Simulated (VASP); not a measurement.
# CdGeSe2Br (P1) in VASP: single point with PBEsol

Aim: the single point of CdGeSe2Br with PBEsol.

All numbers are computed with VASP 6.6.1; they aren't measurements. Logs are shortened: lines on timing, memory, paths and dates and some standing lists are left out, and cuts for length are marked.

## 1. The cell of the first run

The typed cell holds 10 atoms: a = 3.954 Å, b = 6.800 Å, c = 9.716 Å, α = 88.94°, β = 90.00°, γ = 106.90°.

## 2. Single point, PBEsol

INCAR

```
SYSTEM = CdGeSe2Br
PREC = Accurate
ENCUT = 410
EDIFF = 1E-6
ISMEAR = -1
SIGMA = 0.1
LREAL = .False.
LASPH = .True.
NELM = 120
ALGO = Normal
ISIF = 2
LWAVE = .False.
LCHARG = .True.
GGA = PS
LELF = .True.
LVHAR = .True.
NBANDS = 56
GGA_COMPAT = .False.
```

KPOINTS

```
Automatic mesh
0
Gamma
  4 2 2
  0 0 0
```

POSCAR

```
CdGeSe2Br
1.0
   -0.0000001500      3.9535190000      0.0000000000
    6.5060580800     -1.9767592500      0.0000000000
    0.1882220000      0.0000000000     -9.7145230000
Ge Cd Br Se
2 2 2 4
Direct
    0.2549237348      0.5637716525      0.3087467084
    0.7238727157      0.4232622335      0.6852357033
   -0.0068860961      0.0018842396     -0.0005152080
   -0.0066298066      0.0019212930      0.5062742659
    0.3790711315      0.7345289623      0.9263261819
    0.6153610531      0.2702932161      0.0721155326
    0.3667035169      0.7229349358      0.5416177408
    0.6583157677      0.2921715912      0.4501905034
    0.9435920575      0.8347987381      0.2640396240
    0.0680321248      0.1632769888      0.7469872684
```

Potentials or basis: VASP PAW PBE potentials, release 64 (Ge_d, Cd, Br, Se).

Started as:

```console
cat potpaw_PBE.64/Ge_d/POTCAR potpaw_PBE.64/Cd/POTCAR potpaw_PBE.64/Br/POTCAR potpaw_PBE.64/Se/POTCAR > POTCAR
mpirun -np 1 vasp_std > vasp.out
```

OUTCAR:

```text
SYSTEM = CdGeSe2Br
   PREC = Accurate
   ENCUT = 410
   EDIFF = 1E-6
   ISMEAR = -1
   LREAL = .False.
   LASPH = .True.
   NELM = 120
   ISIF = 2
   GGA = PS

 ion  position               nearest neighbor table
   1  0.255  0.564  0.309-   7 2.51   9 2.53   9 2.84
   2  0.724  0.423  0.685-   8 2.45  10 2.59  10 2.74
   3  0.993  0.002  0.999-  10 2.65   5 2.68   6 2.71   6 2.77   9 2.77   5 2.79
   4  0.993  0.002  0.506-  10 2.58   9 2.62   7 2.66   8 2.73   7 2.74   8 2.84
   5  0.379  0.735  0.926-   3 2.68   3 2.79
   6  0.615  0.270  0.072-   3 2.71   3 2.77
   7  0.367  0.723  0.542-   1 2.51   4 2.66   4 2.74
   8  0.658  0.292  0.450-   2 2.45   4 2.73   4 2.84
   9  0.944  0.835  0.264-   1 2.53   4 2.62   3 2.77   1 2.84
  10  0.068  0.163  0.747-   4 2.58   2 2.59   3 2.65   2 2.74

  LATTYP: Found a base centered monoclinic cell.
 ALAT       =    13.0121160100
 B/A-ratio  =     0.3038336729
 C/A-ratio  =     0.7467153115
 COS(beta)  =    -0.0193716851

  Lattice vectors:

 A1 = (  -6.5060579300,  -1.9767597500,   0.0000000000)
 A2 = (  -6.5060580800,   1.9767592500,   0.0000000000)
 A3 = (   0.1882220000,   0.0000000000,  -9.7145230000)

Analysis of symmetry for initial positions (statically):
=====================================================================
 Subroutine PRICEL returns:
 Original cell was already a primitive cell.

 Routine SETGRP: Setting up the symmetry group for a
 base centered monoclinic supercell.

 Subroutine GETGRP returns: Found  1 space group operations
 (whereof  1 operations were pure point group operations)
 out of a pool of  4 trial point group operations.

The static configuration has the point symmetry C_1 .

Analysis of symmetry for dynamics (positions and initial velocities):
=====================================================================
 Subroutine PRICEL returns:
 Original cell was already a primitive cell.

 Routine SETGRP: Setting up the symmetry group for a
 base centered monoclinic supercell.

 Subroutine GETGRP returns: Found  1 space group operations
 (whereof  1 operations were pure point group operations)
 out of a pool of  4 trial point group operations.

The dynamic configuration has the point symmetry C_1 .

 Subroutine INISYM returns: Found  1 space group operations
 (whereof  1 operations are pure point group operations),
 and found     1 'primitive' translations

----------------------------------------------------------------------------------------

                                     Primitive cell

  volume of cell :     249.8753

  direct lattice vectors                    reciprocal lattice vectors
    -0.000000150  3.953519000  0.000000000     0.076851442  0.252939220  0.001489021
     6.506058080 -1.976759250  0.000000000     0.153702903  0.000000006  0.002978043
     0.188222000  0.000000000 -9.714523000     0.000000000  0.000000000 -0.102938662

  length of vectors
     3.953519000  6.799733000  9.716346260     0.264360758  0.153731750  0.102938662

  position of ions in fractional coordinates (direct lattice)
     0.254923735  0.563771653  0.308746708
     0.723872716  0.423262233  0.685235703
     0.993113904  0.001884240  0.999484792
     0.993370193  0.001921293  0.506274266
     0.379071131  0.734528962  0.926326182
     0.615361053  0.270293216  0.072115533
     0.366703517  0.722934936  0.541617741
     0.658315768  0.292171591  0.450190503
     0.943592057  0.834798738  0.264039624
     0.068032125  0.163276989  0.746987268

  ion indices of the primitive-cell ions
   primitive index   ion index
                 1           1
                 2           2
                 3           3
                 4           4
                 5           5
                 6           6
                 7           7
                 8           8
[... 32 lines left out ...]
|                                                                             |
|     Your reciprocal lattice and k-lattice belong to different lattice       |
|     classes:                                                                |
|                                                                             |
|        The reciprocal lattice is base-centered monoclinic,                  |
|        whereas your k-lattice is triclinic.                                 |
|                                                                             |
|     Results are often still useful ...                                      |
|                                                                             |
 -----------------------------------------------------------------------------

 WARNING: IBZKPT: internal override: KBLOWUP is changed to .FALSE.
      ... skipping the blow-up phase ...

 Subroutine IBZKPT returns following result:
 ===========================================

 Found     12 irreducible k-points:

 Following reciprocal coordinates:
            Coordinates               Weight
  0.000000  0.000000  0.000000      1.000000
  0.250000 -0.000000  0.000000      2.000000
  0.500000 -0.000000  0.000000      1.000000
 -0.000000  0.500000  0.000000      1.000000
  0.250000  0.500000  0.000000      2.000000
  0.500000  0.500000  0.000000      1.000000
  0.000000  0.000000  0.500000      1.000000
  0.250000 -0.000000  0.500000      2.000000
  0.500000 -0.000000  0.500000      1.000000
 -0.000000  0.500000  0.500000      1.000000
  0.250000  0.500000  0.500000      2.000000
  0.500000  0.500000  0.500000      1.000000
   k-points           NKPTS =     12   k-points in BZ     NKDIM =     12   number of bands    NBANDS=     56
   number of dos      NEDOS =    301   number of ions     NIONS =     10
   total plane-waves  NPLWV =  86016
   dimension x,y,z NGX =    28 NGY =   48 NGZ =   64
   dimension x,y,z NGXF=    56 NGYF=   96 NGZF=  128
   ions per type =               2   2   2   4
   NGX,Y,Z   is equivalent  to a cutoff of  11.77, 11.74, 10.95 a.u.
   NGXF,Y,Z  is equivalent  to a cutoff of  23.55, 23.47, 21.90 a.u.
 SYSTEM =  CdGeSe2Br
   PREC   = accura    normal or accurate (medium, high low for compatibility)
   ISTART =      0    job   : 0-new  1-cont  2-samecut
   ICHARG =      2    charge: 1-file 2-atom 10-const
   ISPIN  =      1    spin polarized calculation?
   LNONCOLLINEAR =      F non collinear calculations
   LSORBIT =      F    spin-orbit coupling
   LASPH  =      T    aspherical Exc in radial PAW
   ENCUT  =  410.0 eV  30.13 Ry    5.49 a.u.   6.53 11.23 16.04*2*pi/ulx,y,z
   NELM   =    120;   NELMIN=  2; NELMDL= -5     # of ELM steps
   EDIFF  = 0.1E-05   stopping-criterion for ELM
   LREAL  =      F    real-space projection
   EDIFFG = 0.1E-04   stopping-criterion for IOM
   NSW    =      0    number of steps for IOM
   IBRION =     -1    ionic relax: 0-MD 1-quasi-New 2-CG
   NFREE  =      0    steps in history (QN), initial steepest desc. (CG)
   ISIF   =      2    stress and relaxation
   ISYM   =      2    0-nonsym 1-usesym 2-fastsym
   POTIM  = 0.5000    time-step for ionic-motion
   TEBEG  =    0.0;   TEEND  =   0.0 temperature during run
   PSTRESS=    0.0 pullay stress
   NELECT =      90.0000    total number of electrons
   NUPDOWN=      -1.0000    fix difference up-down
   EMIN   =  10.00;   EMAX   =-10.00  energy-range for DOS
   EFERMI =   0.00;   METHOD = LEGACY
   ISMEAR =    -1;   SIGMA  =   0.10  broadening in eV -4-tet -1-fermi 0-gaus
   EFERMI_NEDOS =   21; number of points for ismear=-14 and -15
   IALGO  =     38    algorithm
   IMIX   =      4    mixing-type and parameters
     AMIX     =   0.40;   BMIX     =  1.00
     AMIX_MAG =   1.60;   BMIX_MAG =  1.00
  volume/ion in A,a.u.               =      24.99       168.62
  Fermi-wavevector in a.u.,A,eV,Ry     =   1.164791  2.201135 18.459535  1.356738
  Thomas-Fermi vector in A             =   2.301324
   LORBIT       =      0    0 simple, 1 ext, 2 COOP (PROOUT), +10 PAW based schemes
   GGA     = PS    functional components
   LHFCALC =     F    Hartree Fock is set to
   AEXX    =    0.0000 exact exchange contribution
   IVDW    =     0    specifies the selected vdW correction
   LEPSILON=     F    determine dielectric tensor
   LRPA    =     F    only Hartree local field effects (RPA)
 non-spin polarized calculation
  energy-cutoff  :      410.00
  volume of cell :      249.88
 maximum number of plane-waves:      4751
 NGX is ok and might be reduce to    28

 number of electron      90.0000015 magnetization

 Free energy of the ion-electron system (eV)
  ---------------------------------------------------
  ext. energy  EPLUGINS =         0.00000000
  ---------------------------------------------------
  free energy    TOTEN  =       -34.38586335 eV

  energy without entropy =      -34.17188419  energy(sigma->0) =      -34.27887377

 E-fermi :   2.2136     XC(G=0):  -9.6654

 val. band max:        2.2116236944   @ k =  -0.0000   0.5000   0.0000
 cond. band min:       2.2384435020   @ k =   0.2500  -0.0000   0.5000
 fundamental gap:      0.0268198077
 Fermi energy:         2.2135580406

 k-point     1 :       0.0000    0.0000    0.0000
  band No.  band energies     occupation
      1     -21.9356      2.00000
      2     -21.9314      2.00000
      3     -21.9140      2.00000
      4     -21.9030      2.00000
      5     -21.8916      2.00000
      6     -21.8877      2.00000
[... 697 lines left out ...]
     55       8.7061      0.00000
     56       8.7862      0.00000

------------------------ aborting loop because EDIFF is reached ----------------------------------------

  FORCE on cell =-STRESS in cart. coord.  units (eV):
  Direction    XX          YY          ZZ          XY          YZ          ZX
  --------------------------------------------------------------------------------------
  -------------------------------------------------------------------------------------
  Total        0.2096153     -1.6795278      4.0266642     -1.0735754     -0.3974004     -1.5237796
  in kB        1.3440344    -10.7689790     25.8186041     -6.8836676     -2.5480951     -9.7703357
  external PRESSURE =       5.4645532 kB  Pullay stress =       0.0000000 kB

 VOLUME and BASIS-vectors are now :
 -----------------------------------------------------------------------------
  energy-cutoff  :      410.00
  volume of cell :      249.88
      direct lattice vectors                 reciprocal lattice vectors
    -0.000000150  3.953519000  0.000000000     0.076851442  0.252939220  0.001489021
     6.506058080 -1.976759250  0.000000000     0.153702903  0.000000006  0.002978043
     0.188222000  0.000000000 -9.714523000     0.000000000  0.000000000 -0.102938662

 POSITION                                       TOTAL-FORCE (eV/Angst)
 -----------------------------------------------------------------------------------
      3.72604     -0.10659     -2.99933         0.217054      0.269455     -0.088189
      2.88275      2.02516     -6.65674         0.133448     -0.168727     -0.183090
      0.20038      3.92257     -9.70952        -0.143587      0.063241     -0.398613
      0.10779      3.92351     -4.91821         0.092963      0.233951      0.179905
      4.95324      0.04668     -8.99882        -0.168017     -0.154367      0.044487
      1.77212      1.89854     -0.70057         0.163571      0.139194     -0.112987
      4.80540      0.02070     -5.26156        -0.771217     -0.243112     -0.860683
      1.98562      2.02511     -4.37339         0.155671     -0.049129      0.734746
      5.48095      2.08031     -2.56502        -0.587466     -0.355176      0.685154
      1.20289     -0.05379     -7.25662         0.907580      0.264670     -0.000730
 -----------------------------------------------------------------------------------
    total drift:                                0.000012      0.000256     -0.001232

  FREE ENERGIE OF THE ION-ELECTRON SYSTEM (eV)
  ---------------------------------------------------
  free  energy   TOTEN  =       -34.3858633476 eV

  energy  without entropy=      -34.1718841882  energy(sigma->0) =      -34.27887377
```

Run time: 2.3 min. Hardware: 1 thread of Intel Xeon (Emerald Rapids), shared host; peak memory 0.34 GiB.

What came out:

```
Free energy            : -34.3859 eV
Pressure               : 0.5 GPa
Largest force          : 1.181 eV/Å
Band gap on the k mesh : zero (bands 45 and 46 overlap by 0.25 eV)
```

Forces on the atoms (eV/Å):
```
Ge   0.217  0.269 -0.088
Ge   0.133 -0.169 -0.183
Cd  -0.144  0.063 -0.399
Cd   0.093  0.234  0.180
Br  -0.168 -0.154  0.044
Br   0.164  0.139 -0.113
Se  -0.771 -0.243 -0.861
Se   0.156 -0.049  0.735
Se  -0.587 -0.355  0.685
Se   0.908  0.265 -0.001
```

Caveat: the k points lie up to 0.48 Å⁻¹ apart; the PAW data sets were made with another functional, which shifts forces and pressure a little.

The gap in the log of VASP goes by the Fermi energy; the results here count the filled bands.